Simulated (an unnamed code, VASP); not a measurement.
**One calculation of ZnCd2Te3, two programs**

The input INCAR:

```
SYSTEM = ZnCd2Te3
ALGO = Normal
EDIFF = 1E-6
ENCUT = 520
GGA = PE
ISIF = 2
ISMEAR = 0
LASPH = .TRUE.
LCHARG = .FALSE.
LREAL = .FALSE.
LWAVE = .FALSE.
NBANDS = 36
NELM = 80
PREC = Accurate
SIGMA = 0.1
```

File KPOINTS:

```
k-points
0
G
  4 4 2
  0 0 0
```

POSCAR

```
ZnCd2Te3
1.0
    4.5280648100      0.0000000000      0.0000000000
    0.0000000000      4.5280648100      0.0000000000
    0.0000000000      0.0000000000      8.4117955700
Zn Cd Te
1 2 3
Direct
    0.5000000000      0.5000000000      0.0000000000
    0.5000000000      0.0000000000      0.0000000000
    0.0000000000      0.5000000000      0.0000000000
    0.5000000000      0.5000000000      0.2140307300
    0.5000000000      0.5000000000      0.7859692700
    0.5000000000      0.5000000000      0.5000000000
```

Input for the unnamed code:

```yaml
crystal:
  lattice:
    - [4.52806481, 0.0, 0.0]
    - [0.0, 4.52806481, 0.0]
    - [0.0, 0.0, 8.41179557]
  atoms:
    - { symbol: Zn, position: [0.5, 0.5, 0.0] }
    - { symbol: Cd, position: [0.5, 0.0, 0.0] }
    - { symbol: Cd, position: [0.0, 0.5, 0.0] }
    - { symbol: Te, position: [0.5, 0.5, 0.21403073] }
    - { symbol: Te, position: [0.5, 0.5, 0.78596927] }
    - { symbol: Te, position: [0.5, 0.5, 0.5] }
basis:
  ecutwfc: 420
kpoints:
  mp_grid: { grid: [4, 4, 2] }
hamiltonian:
  xc: pbe
scf:
  occupations: { method: gaussian, width: 0.1 }
  lower_state_search: "off"
output:
  forces: true
  stress: true
  eigenvalues: true
```

Alike in both runs: task single point; functional PBE; k mesh 4 × 4 × 2; occupations gaussian, width 0.1 eV; no spin polarisation.

```csv
,VASP,unnamed code
version,VASP 6.6.1,unnamed code
potentials or method,"VASP PAW PBE potentials, release 64 (Zn, Cd, Te)","scalar-relativistic, plane waves, PAW"
plane-wave cutoff (eV),520,420
valence electrons in the cell,54,100
```

```tsv
	VASP	unnamed code	unnamed code less VASP
gap on the k mesh at the Fermi level (eV)	none	none	-
rms of the force components (eV/Å)	7.685	7.730	+0.0442
```

Atom by atom the forces differ by 0.044 eV/Å (rms over components). A gap of «none» marks a metal or a gap that the smearing closes. VASP's potentials hold 54 valence electrons a cell and the unnamed code's 100, so a difference there can come from the potentials and not from the codes.

The k mesh is coarse, so the values compare programs but aren't converged. Neither program's run includes spin-orbit coupling.

Run times:

- unnamed code: 11 s of wall time on 1 thread of an Arm Neoverse V1, started by `dft run input.yaml --threads 1 --pin off --max-ram 2560MiB --backend cpu --events-out ev --progress --plain --runs-dir out`.

Each time is that of a single run on a shared host, so it is rough. A run may also have computed things that aren't shown. The unnamed code was a development build.
